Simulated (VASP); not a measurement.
# NaTaO (Cmmm) in VASP: single point with PBE

Aim: the single point of NaTaO with PBE.

Everything below comes from runs of VASP 6.6.1. Logs are shortened: lines on timing, memory, paths and dates and some standing lists are left out, and cuts for length are marked.

### Step 1. The cell of the first run

The typed cell holds 3 atoms: a = 2.981 Å, b = 2.981 Å, c = 6.572 Å, α = 90.00°, β = 90.00°, γ = 90.02°.

The cell was generated, and may not be a known phase.

### Step 2. Single point, PBE

Contents of INCAR:

```
SYSTEM = NaTaO
PREC     = Accurate       ! precision mode
ENCUT    = 1130           ! plane-wave cutoff, eV
EDIFF    = 1E-6           ! SCF threshold, eV
ISMEAR   = 0              ! smearing method
SIGMA    = 0.2            ! smearing width, eV
LREAL    = .FALSE.        ! projectors in reciprocal space
LASPH    = .TRUE.         ! aspherical terms in the spheres
NELM     = 120            ! most SCF steps
ALGO     = Normal         ! electronic algorithm
ISIF     = 2              ! what is computed and relaxed
LWAVE    = .FALSE.        ! write WAVECAR
LCHARG   = .FALSE.        ! write CHGCAR
GGA      = PE             ! functional
NBANDS   = 21             ! bands
GGA_COMPAT= .FALSE.
```

Contents of KPOINTS:

```
regular mesh
0
G
  6 6 4
  0 0 0
```

Contents of POSCAR:

```
NaTaO
1.0
    2.1072809356     -2.1079576254      0.0000000000
    2.1072809356      2.1079576254      0.0000000000
    0.0000000000      0.0000000000      6.5715650947
Na Ta O
1 1 1
Direct
    0.0000000000      0.0000000000      0.0000000000
    0.0000000000      0.0000000000      0.5000000000
    0.5000000000      0.5000000000      0.5000000000
```

Potentials or basis: VASP PAW PBE potentials, release 64 (Na_sv, Ta_sv_GW, O).

Started as:

```sh
$ cat potpaw_PBE.64/Na_sv/POTCAR potpaw_PBE.64/Ta_sv_GW/POTCAR potpaw_PBE.64/O/POTCAR > POTCAR
$ mpirun -np 1 vasp_std > vasp.out
```

OUTCAR:

```text
SYSTEM = NaTaO
   PREC = Accurate
   ENCUT = 1130
   EDIFF = 1E-6
   ISMEAR = 0
   LREAL = .FALSE.
   LASPH = .TRUE.
   NELM = 120
   ISIF = 2
   GGA = PE

 ion  position               nearest neighbor table
   1  0.000  0.000  0.000-
   2  0.000  0.000  0.500-   3 2.11   3 2.11   3 2.11   3 2.11
   3  0.500  0.500  0.500-   2 2.11   2 2.11   2 2.11   2 2.11

  LATTYP: Found a base centered orthorhombic cell.
 ALAT       =     4.2145618712
 B/A-ratio  =     1.0003211199
 C/A-ratio  =     1.5592522534

  Lattice vectors:

 A1 = (   2.1072809356,  -2.1079576254,   0.0000000000)
 A2 = (   2.1072809356,   2.1079576254,   0.0000000000)
 A3 = (   0.0000000000,   0.0000000000,   6.5715650947)

Analysis of symmetry for initial positions (statically):
=====================================================================
 Subroutine PRICEL returns:
 Original cell was already a primitive cell.

 Routine SETGRP: Setting up the symmetry group for a
 base centered orthorhombic supercell.

 Subroutine GETGRP returns: Found  8 space group operations
 (whereof  8 operations were pure point group operations)
 out of a pool of  8 trial point group operations.

The static configuration has the point symmetry D_2h.

Analysis of symmetry for dynamics (positions and initial velocities):
=====================================================================
 Subroutine PRICEL returns:
 Original cell was already a primitive cell.

 Routine SETGRP: Setting up the symmetry group for a
 base centered orthorhombic supercell.

 Subroutine GETGRP returns: Found  8 space group operations
 (whereof  8 operations were pure point group operations)
 out of a pool of  8 trial point group operations.

The dynamic configuration has the point symmetry D_2h.

 Subroutine INISYM returns: Found  8 space group operations
 (whereof  8 operations are pure point group operations),
 and found     1 'primitive' translations

----------------------------------------------------------------------------------------

                                     Primitive cell

  volume of cell :      58.3826

  direct lattice vectors                    reciprocal lattice vectors
     2.107280936 -2.107957625  0.000000000     0.237272587 -0.237196419  0.000000000
     2.107280936  2.107957625  0.000000000     0.237272587  0.237196419  0.000000000
     0.000000000  0.000000000  6.571565095     0.000000000  0.000000000  0.152170752

  length of vectors
     2.980623809  2.980623809  6.571565095     0.335500256  0.335500256  0.152170752

  position of ions in fractional coordinates (direct lattice)
     0.000000000  0.000000000  0.000000000
     0.000000000  0.000000000  0.500000000
     0.500000000  0.500000000  0.500000000

  ion indices of the primitive-cell ions
   primitive index   ion index
                 1           1
                 2           2
                 3           3

----------------------------------------------------------------------------------------

 KPOINTS: regular mesh

Automatic generation of k-mesh.
 Grid dimensions read from file:
 generate k-points for:    6    6    4

 Generating k-lattice:

  Cartesian coordinates                     Fractional coordinates (reciprocal lattice)
     0.039545431 -0.039532736  0.000000000     0.166666667  0.000000000  0.000000000
     0.039545431  0.039532736  0.000000000     0.000000000  0.166666667  0.000000000
     0.000000000  0.000000000  0.038042688     0.000000000  0.000000000  0.250000000

  Length of vectors
     0.055916709  0.055916709  0.038042688

  Shift w.r.t. Gamma in fractional coordinates (k-lattice)
     0.000000000  0.000000000  0.000000000

 Subroutine IBZKPT returns following result:
 ===========================================

 Found     39 irreducible k-points:

 Following reciprocal coordinates:
            Coordinates               Weight
  0.000000  0.000000  0.000000      1.000000
  0.166667  0.000000  0.000000      4.000000
  0.333333  0.000000  0.000000      4.000000
  0.500000  0.000000  0.000000      2.000000
  0.166667  0.166667  0.000000      2.000000
  0.333333  0.166667  0.000000      4.000000
[... 16 lines left out ...]
  0.333333  0.333333  0.250000      4.000000
  0.500000  0.333333  0.250000      8.000000
 [... further k-points ...]
   k-points           NKPTS =     39   k-points in BZ     NKDIM =     39   number of bands    NBANDS=     21
   number of dos      NEDOS =    301   number of ions     NIONS =      3
   total plane-waves  NPLWV =  93312
   dimension x,y,z NGX =    36 NGY =   36 NGZ =   72
   dimension x,y,z NGXF=    72 NGYF=   72 NGZF=  144
   ions per type =               1   1   1
   NGX,Y,Z   is equivalent  to a cutoff of  20.08, 20.08, 18.21 a.u.
   NGXF,Y,Z  is equivalent  to a cutoff of  40.16, 40.16, 36.43 a.u.
 SYSTEM =  NaTaO
   PREC   = accura    normal or accurate (medium, high low for compatibility)
   ISTART =      0    job   : 0-new  1-cont  2-samecut
   ICHARG =      2    charge: 1-file 2-atom 10-const
   ISPIN  =      1    spin polarized calculation?
   LNONCOLLINEAR =      F non collinear calculations
   LSORBIT =      F    spin-orbit coupling
   LASPH  =      T    aspherical Exc in radial PAW
   ENCUT  = 1130.0 eV  83.05 Ry    9.11 a.u.   8.17  8.17 18.01*2*pi/ulx,y,z
   NELM   =    120;   NELMIN=  2; NELMDL= -5     # of ELM steps
   EDIFF  = 0.1E-05   stopping-criterion for ELM
   LREAL  =      F    real-space projection
   EDIFFG = 0.1E-04   stopping-criterion for IOM
   NSW    =      0    number of steps for IOM
   IBRION =     -1    ionic relax: 0-MD 1-quasi-New 2-CG
   NFREE  =      0    steps in history (QN), initial steepest desc. (CG)
   ISIF   =      2    stress and relaxation
   ISYM   =      2    0-nonsym 1-usesym 2-fastsym
   POTIM  = 0.5000    time-step for ionic-motion
   TEBEG  =    0.0;   TEEND  =   0.0 temperature during run
   PSTRESS=    0.0 pullay stress
   NELECT =      28.0000    total number of electrons
   NUPDOWN=      -1.0000    fix difference up-down
   EMIN   =  10.00;   EMAX   =-10.00  energy-range for DOS
   EFERMI =   0.00;   METHOD = LEGACY
   ISMEAR =     0;   SIGMA  =   0.20  broadening in eV -4-tet -1-fermi 0-gaus
   EFERMI_NEDOS =   21; number of points for ismear=-14 and -15
   IALGO  =     38    algorithm
   IMIX   =      4    mixing-type and parameters
     AMIX     =   0.40;   BMIX     =  1.00
     AMIX_MAG =   1.60;   BMIX_MAG =  1.00
  volume/ion in A,a.u.               =      19.46       131.33
  Fermi-wavevector in a.u.,A,eV,Ry     =   1.281444  2.421579 22.342127  1.642100
  Thomas-Fermi vector in A             =   2.413814
   LORBIT       =      0    0 simple, 1 ext, 2 COOP (PROOUT), +10 PAW based schemes
   GGA     = PE    functional components
   LHFCALC =     F    Hartree Fock is set to
   AEXX    =    0.0000 exact exchange contribution
   IVDW    =     0    specifies the selected vdW correction
   LEPSILON=     F    determine dielectric tensor
   LRPA    =     F    only Hartree local field effects (RPA)
 non-spin polarized calculation
 Gauss-broadening in eV      SIGMA  =   0.20
  energy-cutoff  :     1130.00
  volume of cell :       58.38
 maximum number of plane-waves:      5081
 NGX is ok and might be reduce to    36

 number of electron      28.0000000 magnetization

 Free energy of the ion-electron system (eV)
  ---------------------------------------------------
  ext. energy  EPLUGINS =         0.00000000
  ---------------------------------------------------
  free energy    TOTEN  =       -22.31315008 eV

  energy without entropy =      -22.25391993  energy(sigma->0) =      -22.28353501

 E-fermi :   5.0353     XC(G=0):  -9.3954

 val. band max:        5.0320344483   @ k =   0.3333   0.3333   0.2500
 cond. band min:       5.0759157226   @ k =   0.5000   0.3333   0.2500
 fundamental gap:      0.0438812743
 Fermi energy:         5.0352847053

 k-point     1 :       0.0000    0.0000    0.0000
  band No.  band energies     occupation
      1     -64.4168      2.00000
      2     -47.7645      2.00000
      3     -30.7792      2.00000
      4     -30.7786      2.00000
      5     -30.6090      2.00000
      6     -19.6433      2.00000
[... 13 lines left out ...]
     20       7.1297      0.00000
     21      16.5887      0.00000

 k-point     2 :       0.1667    0.0000    0.0000
  band No.  band energies     occupation
      1     -64.4085      2.00000
      2     -47.7614      2.00000
      3     -30.9747      2.00000
      4     -30.7558      2.00000
      5     -30.5932      2.00000
      6     -19.6839      2.00000
[... 13 lines left out ...]
     20       8.3726      0.00000
     21      13.6801      0.00000

 k-point     3 :       0.3333    0.0000    0.0000
  band No.  band energies     occupation
      1     -64.3919      2.00000
      2     -47.7552      2.00000
      3     -31.3449      2.00000
      4     -30.7090      2.00000
      5     -30.5616      2.00000
      6     -19.7647      2.00000
[... 13 lines left out ...]
     20      10.9347      0.00000
     21      10.9960      0.00000

 k-point     4 :       0.5000    0.0000    0.0000
  band No.  band energies     occupation
      1     -64.3835      2.00000
      2     -47.7521      2.00000
      3     -31.5206      2.00000
      4     -30.6854      2.00000
      5     -30.5456      2.00000
      6     -19.8046      2.00000
[... 13 lines left out ...]
     20      11.5669      0.00000
     21      11.6686      0.00000

 k-point     5 :       0.1667    0.1667    0.0000
  band No.  band energies     occupation
      1     -64.4003      2.00000
      2     -47.7583      2.00000
      3     -30.9717      2.00000
      4     -30.9151      2.00000
      5     -30.5780      2.00000
      6     -19.6820      2.00000
[... 13 lines left out ...]
     20      10.5796      0.00000
     21      13.3954      0.00000

 k-point     6 :       0.3333    0.1667    0.0000
  band No.  band energies     occupation
      1     -64.3838      2.00000
      2     -47.7522      2.00000
      3     -31.3014      2.00000
      4     -30.8782      2.00000
      5     -30.5472      2.00000
      6     -19.7593      2.00000
[... 13 lines left out ...]
     20      10.8762      0.00000
     21      12.3719      0.00000

 k-point     7 :       0.5000    0.1667    0.0000
  band No.  band energies     occupation
      1     -64.3755      2.00000
      2     -47.7491      2.00000
      3     -31.4695      2.00000
      4     -30.8478      2.00000
      5     -30.5318      2.00000
      6     -19.7987      2.00000
[... 13 lines left out ...]
     20      10.9141      0.00000
     21      11.8924      0.00000
[... 291 lines left out ...]
      1     -64.3755      2.00000
      2     -47.7491      2.00000
      3     -31.4695      2.00000
      4     -30.8478      2.00000
      5     -30.5317      2.00000
      6     -19.7987      2.00000
[... 13 lines left out ...]
     20      11.2889      0.00000
     21      11.5171      0.00000

 k-point    21 :      -0.3333    0.1667    0.2500
  band No.  band energies     occupation
      1     -64.3838      2.00000
      2     -47.7522      2.00000
      3     -31.3013      2.00000
      4     -30.8781      2.00000
      5     -30.5472      2.00000
      6     -19.7593      2.00000
[... 13 lines left out ...]
     20      11.4607      0.00000
     21      11.8345      0.00000

 k-point    22 :      -0.1667    0.1667    0.2500
  band No.  band energies     occupation
      1     -64.4003      2.00000
      2     -47.7583      2.00000
      3     -30.9709      2.00000
      4     -30.9156      2.00000
      5     -30.5779      2.00000
      6     -19.6820      2.00000
[... 13 lines left out ...]
     20      10.5931      0.00000
     21      13.6063      0.00000

 k-point    23 :       0.3333    0.3333    0.2500
  band No.  band energies     occupation
      1     -64.3675      2.00000
      2     -47.7461      2.00000
      3     -31.2338      2.00000
      4     -31.1810      2.00000
      5     -30.5184      2.00000
      6     -19.7507      2.00000
[... 13 lines left out ...]
     20      11.3184      0.00000
     21      12.1124      0.00000

 k-point    24 :       0.5000    0.3333    0.2500
  band No.  band energies     occupation
      1     -64.3594      2.00000
      2     -47.7431      2.00000
      3     -31.3646      2.00000
      4     -31.1602      2.00000
      5     -30.5040      2.00000
      6     -19.7867      2.00000
[... 13 lines left out ...]
     20      11.3790      0.00000
     21      11.4241      0.00000

 [... further k-points ...]

------------------------ aborting loop because EDIFF is reached ----------------------------------------

  FORCE on cell =-STRESS in cart. coord.  units (eV):
  Direction    XX          YY          ZZ          XY          YZ          ZX
  --------------------------------------------------------------------------------------
  -------------------------------------------------------------------------------------
  Total       -0.0584122     -0.0776165      0.0276422      0.0000000      0.0000000      0.0000000
  in kB       -1.6029907     -2.1300089      0.7585764      0.0000000      0.0000000      0.0000000
  external PRESSURE =      -0.9914744 kB  Pullay stress =       0.0000000 kB

 VOLUME and BASIS-vectors are now :
 -----------------------------------------------------------------------------
  energy-cutoff  :     1130.00
  volume of cell :       58.38
      direct lattice vectors                 reciprocal lattice vectors
     2.107280936 -2.107957625  0.000000000     0.237272587 -0.237196419  0.000000000
     2.107280936  2.107957625  0.000000000     0.237272587  0.237196419  0.000000000
     0.000000000  0.000000000  6.571565095     0.000000000  0.000000000  0.152170752

 POSITION                                       TOTAL-FORCE (eV/Angst)
 -----------------------------------------------------------------------------------
      0.00000      0.00000      0.00000        -0.000000      0.000000      0.000000
      0.00000      0.00000      3.28578         0.000000      0.000000      0.000000
      2.10728      0.00000      3.28578         0.000000     -0.000000      0.000000
 -----------------------------------------------------------------------------------
    total drift:                                0.000000      0.000000      0.000000

  FREE ENERGIE OF THE ION-ELECTRON SYSTEM (eV)
  ---------------------------------------------------
  free  energy   TOTEN  =       -22.3131500845 eV

  energy  without entropy=      -22.2539199303  energy(sigma->0) =      -22.28353501
```

Run time: 2.1 min. Hardware: 1 thread of AMD EPYC 7R13 (Zen 3), shared host; peak memory 0.39 GiB.

What came out:

| Property | Result |
| --- | --- |
| Free energy | -22.3132 eV |
| Pressure | -0.1 GPa |
| Band gap on the k mesh | zero (bands 14 and 15 overlap by 3.11 eV) |

Levels at points of the mesh, in eV from the Fermi level:
```
           k point  band 12  band 13  band 14  band 15  band 16  band 17
(0.00, 0.00, 0.00)    -6.08    -3.95    -3.84     0.95     1.14     1.51
(0.50, 0.00, 0.00)    -7.25    -1.17     1.09     1.12     2.01     2.05
(0.50, 0.50, 0.00)    -5.72    -1.61    -1.61     0.43     3.76     4.49
(0.00, 0.00, 0.50)    -6.08    -3.95    -2.76    -2.02     1.51     1.51
(0.50, 0.00, 0.50)    -7.26    -0.79     0.78     1.28     2.03     2.05
(0.50, 0.50, 0.50)    -5.73    -1.63    -1.63     0.56     3.82     4.49
```

Caveat: spin-orbit coupling is left out, which moves the levels of the heavy elements.

The gap in the log of VASP goes by the Fermi energy; the results here count the filled bands.